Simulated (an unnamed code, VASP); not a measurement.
RbCl: VASP beside the unnamed code

INCAR

```
ALGO = Normal ; EDIFF = 1E-8
ENCUT = 400 ; GGA = PS
GGA_COMPAT = F ; ISIF = 2
ISMEAR = -1 ; LASPH = T
LCHARG = F ; LEFG = T
LREAL = F ; LWAVE = F
NBANDS = 15 ; NELM = 120
PREC = Accurate ; SIGMA = 0.02
```

Contents of KPOINTS:

```
k-points
0
Gamma
  7 7 7
```

Contents of POSCAR:

```
RbCl
1.0
    0.0000000000      3.2071649199      3.2071649199
    3.2071649199      0.0000000000      3.2071649199
    3.2071649199      3.2071649199      0.0000000000
Rb Cl
1 1
Direct
    0.0000000000      0.0000000000      0.0000000000
    0.5000000000      0.5000000000      0.5000000000
```

Input for the unnamed code:

```yaml
crystal:
  lattice:
    - [0.0, 3.2071649199, 3.2071649199]
    - [3.2071649199, 0.0, 3.2071649199]
    - [3.2071649199, 3.2071649199, 0.0]
  atoms:
    - { symbol: Rb, position: [0.0, 0.0, 0.0] }
    - { symbol: Cl, position: [0.5, 0.5, 0.5] }
kpoints:
  mp_grid: { grid: [7, 7, 7] }
scf:
  occupations: { method: fermi_dirac, width: 0.02 }
hamiltonian:
  xc: pbesol
  pseudopotentials: { kind: all_electron, datasets: crystal }
output:
  forces: true
  stress: true
  eigenvalues: true
  efg: { contact_densities: true }
```

Change from the starting cell: volume scaled by 0.94, crystal datasets.

Alike in both runs: task electric field gradients; functional PBEsol; k mesh 7 × 7 × 7; occupations fermi-dirac, width 0.02 eV; no spin polarisation.

|  | VASP | unnamed code |
| --- | --- | --- |
| version | VASP 6.6.1 | unnamed code |
| potentials or method | VASP PAW PBE potentials, release 64 (Rb_sv, Cl), cutoff 400 eV | all-electron PAW with datasets made for the crystal, scalar-relativistic |

|  | VASP | unnamed code | unnamed code less VASP |
| --- | --- | --- | --- |
| gap on the k mesh at the Fermi level (eV) | 5.08 | 5.08 | +0.005 |
| pressure (GPa) | 1.2 | 1.1 | -0.04 |

VASP's potentials were made for PBE, not for PBEsol. The unnamed code ran all-electron here, and VASP with PAW potentials.

Run times:

- unnamed code: 2.2 s of wall time on 1 thread of an Arm Neoverse V2, started by `dft run input.yaml --threads 1 --pin off --max-ram 3072MiB --backend cpu --events-out ev --progress --plain --runs-dir out`.

Each time is that of a single run on a host shared with other jobs, which can slow it. A run may also have computed things that aren't shown. The unnamed code was a development build.
